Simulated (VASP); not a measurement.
# AlSiCN (P1) in VASP: single point with PBEsol+D3(BJ)

Aim: the single point of AlSiCN with PBEsol+D3(BJ).

All numbers are computed with VASP 6.6.1; they aren't measurements. Logs are shortened: lines on timing, memory, paths and dates and some standing lists are left out, and cuts for length are marked.

## Step 1: The cell of the first run

The typed cell holds 8 atoms: a = 5.110 Å, b = 3.114 Å, c = 5.336 Å, α = 90.00°, β = 90.00°, γ = 90.00°.

## Step 2: Single point, PBEsol+D3(BJ)

The input, INCAR:

```
  PREC = Accurate
  ENCUT = 520
  EDIFF = 1E-6
  ISMEAR = -1
  SIGMA = 0.05
  LREAL = False
  LASPH = True
  NELM = 120
  ALGO = Normal
  ISIF = 2
  LWAVE = False
  LCHARG = False
  GGA = PS
  IVDW = 12
  NBANDS = 26
  GGA_COMPAT = False
```

The input, KPOINTS:

```
Automatic mesh
0
Gamma
  3 4 2
```

The input, POSCAR:

```
AlSiCN
1.0
    0.0000000000      0.0000000000      5.1095960000
    3.1138160000      0.0000000000      0.0000000000
    0.0000000000      5.3360020000      0.0000000000
Si Al C N
2 2 2 2
Direct
    0.9992810000      0.0128820000      0.3250600000
    0.5004420000      0.4998680000      0.1602380000
    0.9983660000      0.4902060000      0.8287110000
    0.5019800000      0.9998100000      0.6610330000
    0.3756280000      0.0057370000      0.3331800000
    0.8661350000      0.5023860000      0.1655890000
    0.3731050000      0.4978810000      0.8314050000
    0.8703910000      0.9919100000      0.6589560000
```

Potentials or basis: VASP PAW PBE potentials, release 64 (Si, Al, C, N).

Launch:

```
$ cat potpaw_PBE.64/Si/POTCAR potpaw_PBE.64/Al/POTCAR potpaw_PBE.64/C/POTCAR potpaw_PBE.64/N/POTCAR > POTCAR
$ mpirun -np 1 vasp_std > vasp.out
```

OUTCAR:

```text
PREC = Accurate
   ENCUT = 520
   EDIFF = 1E-6
   ISMEAR = -1
   LREAL = False
   LASPH = True
   NELM = 120
   ISIF = 2
   GGA = PS
   IVDW = 12
 IVDW          = 12

 ion  position               nearest neighbor table
   1  0.999  0.013  0.325-   6 1.87   8 1.90   5 1.92   6 1.93   3 3.04   3 3.07   2 3.09   2 3.10
                             3 3.11   4 3.11   4 3.13   2 3.13   3 3.14   2 3.14
   2  0.500  0.500  0.160-   6 1.87   7 1.87   5 1.90   5 1.93   4 3.09   4 3.09   4 3.09   4 3.09
                             1 3.09   3 3.10   1 3.10   3 3.12   1 3.13   1 3.14
   3  0.998  0.490  0.829-   8 1.91   7 1.91   8 1.92   6 1.92   1 3.04   1 3.07   4 3.09   2 3.10
                             1 3.11   2 3.12   4 3.12   4 3.12   1 3.14   4 3.15
   4  0.502  1.000  0.661-   5 1.86   8 1.88   7 1.91   7 1.92   2 3.09   2 3.09   2 3.09   3 3.09
                             2 3.09   1 3.11   3 3.12   3 3.12   1 3.13   3 3.15
   5  0.376  0.006  0.333-   4 1.86   2 1.90   1 1.92   2 1.93
   6  0.866  0.502  0.166-   2 1.87   1 1.87   3 1.92   1 1.93
   7  0.373  0.498  0.831-   2 1.87   4 1.91   3 1.91   4 1.92
   8  0.870  0.992  0.659-   4 1.88   1 1.90   3 1.91   3 1.92

  LATTYP: Found a simple orthorhombic cell.
 ALAT       =     3.1138160000
 B/A-ratio  =     1.6409434597
 C/A-ratio  =     1.7136536006

  Lattice vectors:

 A1 = (  -3.1138160000,   0.0000000000,   0.0000000000)
 A2 = (   0.0000000000,   0.0000000000,   5.1095960000)
 A3 = (   0.0000000000,   5.3360020000,   0.0000000000)

Analysis of symmetry for initial positions (statically):
=====================================================================
 Subroutine PRICEL returns:
 Original cell was already a primitive cell.

 Routine SETGRP: Setting up the symmetry group for a
 simple orthorhombic supercell.

 Subroutine GETGRP returns: Found  1 space group operations
 (whereof  1 operations were pure point group operations)
 out of a pool of  8 trial point group operations.

The static configuration has the point symmetry C_1 .

Analysis of symmetry for dynamics (positions and initial velocities):
=====================================================================
 Subroutine PRICEL returns:
 Original cell was already a primitive cell.

 Routine SETGRP: Setting up the symmetry group for a
 simple orthorhombic supercell.

 Subroutine GETGRP returns: Found  1 space group operations
 (whereof  1 operations were pure point group operations)
 out of a pool of  8 trial point group operations.

The dynamic configuration has the point symmetry C_1 .

 Subroutine INISYM returns: Found  1 space group operations
[... 105 lines left out ...]
   ISYM   =      2    0-nonsym 1-usesym 2-fastsym
   POTIM  = 0.5000    time-step for ionic-motion
   TEBEG  =    0.0;   TEEND  =   0.0 temperature during run
   PSTRESS=    0.0 pullay stress
   NELECT =      32.0000    total number of electrons
   NUPDOWN=      -1.0000    fix difference up-down
   EMIN   =  10.00;   EMAX   =-10.00  energy-range for DOS
   EFERMI =   0.00;   METHOD = LEGACY
   ISMEAR =    -1;   SIGMA  =   0.05  broadening in eV -4-tet -1-fermi 0-gaus
   EFERMI_NEDOS =   21; number of points for ismear=-14 and -15
   IALGO  =     38    algorithm
   IMIX   =      4    mixing-type and parameters
     AMIX     =   0.40;   BMIX     =  1.00
     AMIX_MAG =   1.60;   BMIX_MAG =  1.00
  volume/ion in A,a.u.               =      10.61        71.61
  Fermi-wavevector in a.u.,A,eV,Ry     =   1.182569  2.234731 19.027317  1.398468
  Thomas-Fermi vector in A             =   2.318820
   LORBIT       =      0    0 simple, 1 ext, 2 COOP (PROOUT), +10 PAW based schemes
   GGA     = PS    functional components
   LHFCALC =     F    Hartree Fock is set to
   AEXX    =    0.0000 exact exchange contribution
   IVDW    =    12    specifies the selected vdW correction
   LEPSILON=     F    determine dielectric tensor
   LRPA    =     F    only Hartree local field effects (RPA)
 non-spin polarized calculation
  energy-cutoff  :      520.00
  volume of cell :       84.90
 maximum number of plane-waves:      2308
 NGX is ok and might be reduce to    40
   NGX = 19   NGY = 11   NGZ = 19

 number of electron      32.0000000 magnetization

 Free energy of the ion-electron system (eV)
  ---------------------------------------------------
  ext. energy  EPLUGINS =         0.00000000
  ---------------------------------------------------
  free energy    TOTEN  =       -62.29332945 eV

  energy without entropy =      -62.29332945  energy(sigma->0) =      -62.29332945

 E-fermi :   8.4091     XC(G=0): -11.2177

 val. band max:        7.3356968339   @ k =   0.0000   0.0000   0.0000
 cond. band min:      10.0744948205   @ k =   0.3333   0.5000   0.5000
 fundamental gap:      2.7387979867
 Fermi energy:         8.4090544230

 k-point     1 :       0.0000    0.0000    0.0000
  band No.  band energies     occupation
      1      -8.7250      2.00000
      2      -7.0001      2.00000
      3      -5.3163      2.00000
      4      -3.0233      2.00000
      5      -0.8824      2.00000
      6       0.5005      2.00000
[... 395 lines left out ...]
     25      16.7704      0.00000
     26      16.8031      0.00000

------------------------ aborting loop because EDIFF is reached ----------------------------------------

 Edisp (eV)   -1.83055

 E8    (eV) :    -1.1077

  FORCE on cell =-STRESS in cart. coord.  units (eV):
  Direction    XX          YY          ZZ          XY          YZ          ZX
  --------------------------------------------------------------------------------------
  -------------------------------------------------------------------------------------
  Total      -4.60762    -1.31501    -4.78263    -0.23603     0.42588    -0.14456
  in kB     -86.95443   -24.81678   -90.25719    -4.45431     8.03716    -2.72804
  external pressure =      -67.34 kB  Pullay stress =        0.00 kB

 VOLUME and BASIS-vectors are now :
 -----------------------------------------------------------------------------
  energy-cutoff  :      520.00
  volume of cell :       84.90
      direct lattice vectors                 reciprocal lattice vectors
     0.000000000  0.000000000  5.109596000     0.000000000  0.000000000  0.195710189
     3.113816000  0.000000000  0.000000000     0.321149355  0.000000000  0.000000000
     0.000000000  5.336002000  0.000000000     0.000000000  0.187406227  0.000000000

 POSITION                                       TOTAL-FORCE (eV/Angst)
 -----------------------------------------------------------------------------------
      0.04011      1.73452      5.10592        -0.715829      0.574595     -0.388357
      1.55650      0.85503      2.55706         0.218315      0.284179     -0.966151
      1.52641      4.42200      5.10125         0.173659     -0.704743      0.142146
      3.11322      3.52727      2.56492        -0.103587      1.256042      0.010498
      0.01786      1.77785      1.91931        -0.158671     -2.712223     -1.143935
      1.56434      0.88358      4.42560         0.382073      1.168674      0.226716
      1.55031      4.43638      1.90642         0.050482      1.122206      0.824688
      3.08863      3.51619      4.44735         0.153557     -0.988731      1.294394
 -----------------------------------------------------------------------------------
    total drift:                               -0.000084     -0.000194      0.000779

  FREE ENERGIE OF THE ION-ELECTRON SYSTEM (eV)
  ---------------------------------------------------
  free  energy   TOTEN  =       -64.1238835227 eV

  energy  without entropy=      -64.1238835227  energy(sigma->0) =      -64.12388352
```

OSZICAR:

```text
N       E                     dE             d eps       ncg     rms          rms(c)
DAV:   1     0.885469110559E+02    0.88547E+02   -0.14644E+04   728   0.111E+03
DAV:   2    -0.619730077166E+02   -0.15052E+03   -0.14191E+03   970   0.211E+02
DAV:   3    -0.702146910235E+02   -0.82417E+01   -0.81869E+01   984   0.484E+01
DAV:   4    -0.703030266751E+02   -0.88336E-01   -0.88257E-01   912   0.582E+00
DAV:   5    -0.703043235169E+02   -0.12968E-02   -0.12964E-02   988   0.703E-01    0.167E+01
DAV:   6    -0.624741330989E+02    0.78302E+01   -0.22309E+01   888   0.236E+01    0.714E+00
DAV:   7    -0.623552323877E+02    0.11890E+00   -0.17323E+00   976   0.669E+00    0.363E+00
DAV:   8    -0.623024169775E+02    0.52815E-01   -0.12735E-01   902   0.219E+00    0.122E+00
DAV:   9    -0.622929000180E+02    0.95170E-02   -0.16078E-02   968   0.864E-01    0.204E-01
DAV:  10    -0.622932363911E+02   -0.33637E-03   -0.23928E-03   860   0.319E-01    0.133E-01
DAV:  11    -0.622933683413E+02   -0.13195E-03   -0.54559E-04   968   0.166E-01    0.465E-02
DAV:  12    -0.622933264029E+02    0.41938E-04   -0.19581E-04   984   0.995E-02    0.123E-02
DAV:  13    -0.622933294393E+02   -0.30363E-05   -0.35093E-05   830   0.317E-02    0.643E-03
DAV:  14    -0.622933294467E+02   -0.74274E-08   -0.68967E-07   528   0.553E-03
   1 F= -.64123884E+02 E0= -.64123884E+02  d E =-.465120E-10
```

Run time: 33 s. Hardware: 1 thread of Intel Xeon (Emerald Rapids), shared host; peak memory 0.2 GiB.

What came out:

* Free energy: -64.1239 eV
* Pressure: -6.7 GPa
* Largest force: 2.948 eV/Å
* Band gap on the k mesh: 2.74 eV (least direct gap 3.43 eV)
* Dispersion energy per atom: -0.229 eV

Forces on the atoms (eV/Å):
```
Si  -0.716  0.575 -0.388
Si   0.218  0.284 -0.966
Al   0.174 -0.705  0.142
Al  -0.104  1.256  0.010
C   -0.159 -2.712 -1.144
C    0.382  1.169  0.227
N    0.050  1.122  0.825
N    0.154 -0.989  1.294
```

Caveat: the k points lie up to 0.59 Å⁻¹ apart; the PAW data sets were made with another functional, which shifts forces and pressure a little. A k mesh can miss the band edges.
